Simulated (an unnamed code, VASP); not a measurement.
# Ge3N4 in VASP and in the unnamed code

POSCAR

```
Ge3N4
1.0
    8.2852452667      0.0000000000      0.0000000000
   -4.1426226333      7.1752328775      0.0000000000
    0.0000000000      0.0000000000      3.0453912630
Ge N
6 8
Direct
    0.8239965753      0.2316135010      0.7500000000
    0.5923830743      0.8239965753      0.2500000000
    0.2316135010      0.4076169257      0.2500000000
    0.7683864990      0.5923830743      0.7500000000
    0.4076169257      0.1760034247      0.7500000000
    0.1760034247      0.7683864990      0.2500000000
    0.6666666667      0.3333333333      0.7500000000
    0.3333333333      0.6666666667      0.2500000000
    0.6682605403      0.9705271805      0.7500000000
    0.6977333598      0.6682605403      0.2500000000
    0.9705271805      0.3022666402      0.2500000000
    0.0294728195      0.6977333598      0.7500000000
    0.3317394597      0.0294728195      0.2500000000
    0.3022666402      0.3317394597      0.7500000000
```

INCAR.step1

```
PREC = Accurate
ENCUT = 660
ISMEAR = 0
SIGMA = 0.01
LREAL = F
LASPH = T
NELM = 120
NBANDS = 75
GGA = PE
ALGO = Normal
EDIFF = 1E-5
LWAVE = T
LCHARG = F
GGA_COMPAT = F
KPAR = 4
```

File INCAR.step2:

```
PREC = Accurate
ENCUT = 660
EDIFF = 1E-6
ISMEAR = 0
SIGMA = 0.01
LREAL = F
LASPH = T
NELM = 120
ALGO = Normal
ISIF = 2
LWAVE = F
LCHARG = F
METAGGA = R2SCAN
LMIXTAU = T
NBANDS = 75
ISTART = 1
GGA_COMPAT = F
KPAR = 4
```

File KPOINTS:

```
regular mesh
0
Gamma
  6 6 8
```

Input for the unnamed code:

```yaml
crystal:
  lattice:
    - [8.2852452667, 0.0, 0.0]
    - [-4.1426226333, 7.1752328775, 0.0]
    - [0.0, 0.0, 3.045391263]
  atoms:
    - { symbol: Ge, position: [0.8239965753, 0.231613501, 0.75] }
    - { symbol: Ge, position: [0.5923830743, 0.8239965753, 0.25] }
    - { symbol: Ge, position: [0.231613501, 0.4076169257, 0.25] }
    - { symbol: Ge, position: [0.768386499, 0.5923830743, 0.75] }
    - { symbol: Ge, position: [0.4076169257, 0.1760034247, 0.75] }
    - { symbol: Ge, position: [0.1760034247, 0.768386499, 0.25] }
    - { symbol: "N", position: [0.6666666667, 0.3333333333, 0.75] }
    - { symbol: "N", position: [0.3333333333, 0.6666666667, 0.25] }
    - { symbol: "N", position: [0.6682605403, 0.9705271805, 0.75] }
    - { symbol: "N", position: [0.6977333598, 0.6682605403, 0.25] }
    - { symbol: "N", position: [0.9705271805, 0.3022666402, 0.25] }
    - { symbol: "N", position: [0.0294728195, 0.6977333598, 0.75] }
    - { symbol: "N", position: [0.3317394597, 0.0294728195, 0.25] }
    - { symbol: "N", position: [0.3022666402, 0.3317394597, 0.75] }
kpoints:
  mp_grid: { grid: [6, 6, 8] }
  band_path:
    path:
      - [0.0, 0.0, 0.0]
      - [0.5, 0.0, 0.0]
      - [0.3333333333, 0.3333333333, 0.0]
      - [0.0, 0.0, 0.5]
      - [0.5, 0.0, 0.5]
      - [0.3333333333, 0.3333333333, 0.5]
    npoints: 1
hamiltonian:
  xc: r2scan
scf:
  occupations: { method: fixed }
  n_extra_bands: 7
output:
  forces: true
  stress: true
  eigenvalues: true
  write_density: true
  write_potential: true
  elf: true
  volumetric_format: npy
```

Change from the starting cell: epitaxial_xy strain +3.0%.

Alike in both runs: task single point; functional r2SCAN; k mesh 6 × 6 × 8; no spin polarisation.

|  | VASP | unnamed code |
| --- | --- | --- |
| version | VASP 6.6.1 | unnamed code |
| potentials or method | VASP PAW PBE potentials, release 64 (Ge_d, N) | plane waves, PAW |
| plane-wave cutoff (eV) | 660 | 500 |
| occupations | gaussian, width 0.01 eV | fixed |
| valence electrons in the cell | 124 | 124 |

```tsv
	VASP	unnamed code	unnamed code less VASP
gap on the k mesh at the Fermi level (eV)	1.86	1.88	+0.022
pressure (GPa)	-7.6	-8.2	-0.60
traceless stress, the component that is largest in VASP (GPa)	8.22	8.15	-0.067
rms of the force components (eV/Å)	0.006	0.000	-0.0058
```

VASP's potentials were made for PBE, not for r2SCAN. Atom by atom the forces differ by 0.006 eV/Å (rms over components).

How long it took:

- unnamed code: 9.2 s of wall time on 1 NVIDIA H100 GPU, with 2 threads of an AMD EPYC 7R13 (Zen 3).

Each time is that of a single run on a shared host, so it is rough. A time includes anything else that the run computed. The unnamed code was a development build. These times show the scale of the cost.
